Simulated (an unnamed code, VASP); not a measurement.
## One calculation of S, two programs

```
S
1.0
    -2.31079    2.31079    1.79589
     2.31079   -2.31079    1.79589
     2.31079    2.31079   -1.79589
S
2
Direct
  0.00000 0.00000 0.00000
  0.75000 0.25000 0.50000
```

Alike in both runs: functional PBE; k mesh 6 × 6 × 6; occupations gaussian, width 0.1 eV; no spin polarisation.

The unnamed code relaxed the structure, and its values are those at the end. VASP's run is a single point on that final structure, the one shown.

|  | VASP | unnamed code |
| --- | --- | --- |
| version | VASP 6.6.1 | unnamed code |
| potentials or method | VASP PAW PBE potentials, release 64 (S) | scalar-relativistic, plane waves, PAW |
| plane-wave cutoff (eV) | 500 | 420 |
| valence electrons in the cell | 12 | 12 |

VASP gave:

| Property | Result |
| --- | --- |
| gap on the k mesh at the Fermi level (eV) | none |
| pressure (GPa) | 0.0 |

Problem. Estimate the unnamed code's values.

Solution. gap on the k mesh at the Fermi level (eV): none; pressure (GPa): 0.2.

A gap of «none» marks a metal or a gap that the smearing closes. With one functional, cell and mesh, what is left measures potentials, basis and numerics.

The k mesh is coarse, so the values compare programs but aren't converged.

Cost of the runs:

|  | unnamed code | VASP |
| --- | --- | --- |
| wall time | 2.5 s | not given |
| run on | 4 threads | 1 core |
| processor | not recorded | Intel Xeon 8259CL |
| launch command | `dft run input.yaml --threads 4 --pin off --max-ram 8192MiB --backend cpu --events-out ev --progress --plain --runs-dir out` | `mpirun -np 1 vasp_std > vasp.out` |

Each time is that of a single run on a shared host, so it is rough. The unnamed code's time covers its whole relaxation, of 12 steps. The unnamed code was a development build.
